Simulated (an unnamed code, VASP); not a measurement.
**Two plane-wave programs on MgO**

The input INCAR:

```
ALGO = Normal ; EDIFF = 1E-6
ENCUT = 840 ; GGA = PE
GGA_COMPAT = False ; ISIF = 2
ISMEAR = 1 ; LASPH = True
LCHARG = True ; LELF = True
LREAL = False ; LVHAR = True
LWAVE = False ; NBANDS = 15
NELM = 120 ; PREC = Accurate
SIGMA = 0.05
```

The input KPOINTS:

```
k-points
0
Gamma
  6 6 6
```

Contents of POSCAR:

```
MgO
1.0
    2.6233491285      0.0000000000      0.0000000000
    0.0000000000      2.6233491285      0.0000000000
    0.0000000000      0.0000000000      2.6233491285
Mg O
1 1
Direct
    0.0000000000      0.0000000000      0.0000000000
    0.5000000000      0.5000000000      0.5000000000
```

Input for the unnamed code:

```yaml
crystal:
  lattice:
    - [2.6233491285, 0.0, 0.0]
    - [0.0, 2.6233491285, 0.0]
    - [0.0, 0.0, 2.6233491285]
  atoms:
    - { symbol: Mg, position: [0.0, 0.0, 0.0] }
    - { symbol: O, position: [0.5, 0.5, 0.5] }
kpoints:
  mp_grid: { grid: [6, 6, 6] }
hamiltonian:
  xc: pbe
scf:
  occupations: { method: methfessel_paxton, width: 0.05 }
  n_extra_bands: 4
output:
  forces: true
  stress: true
  eigenvalues: true
```

Alike in both runs: task single point; functional PBE; k mesh 6 × 6 × 6; occupations methfessel-paxton of order 1, width 0.05 eV; no spin polarisation.

```csv
,VASP,unnamed code
version,VASP 6.6.1,unnamed code
potentials or method,"VASP PAW PBE potentials, release 64 (Mg_sv, O)",plane waves
plane-wave cutoff (eV),840,420
valence electrons in the cell,16,16
```

The unnamed code gave:

* gap on the k mesh at the Fermi level (eV): 2.64
* pressure (GPa): 6.2

Task: What did VASP give for the same quantities?

Result: gap on the k mesh at the Fermi level (eV): 2.64; pressure (GPa): 6.1.

The functional is the same, so the differences come from potentials, cutoffs and numerics.

Cost of the runs:

|  | unnamed code | VASP |
| --- | --- | --- |
| wall time | 0.52 s | not given |
| run on | 4 threads | 1 core |
| processor | Arm Neoverse N1 | Intel Xeon Platinum 8259CL (Skylake/Cascade Lake) |
| launch command | `dft run input.yaml --threads 4 --pin off --max-ram 3686MiB --backend cpu --events-out ev --progress --plain --runs-dir out` | `mpirun -np 1 vasp_std > vasp.out` |

Each run was timed once on a shared host, so it is rough. A run may also have computed things that aren't shown. The unnamed code was a development build.
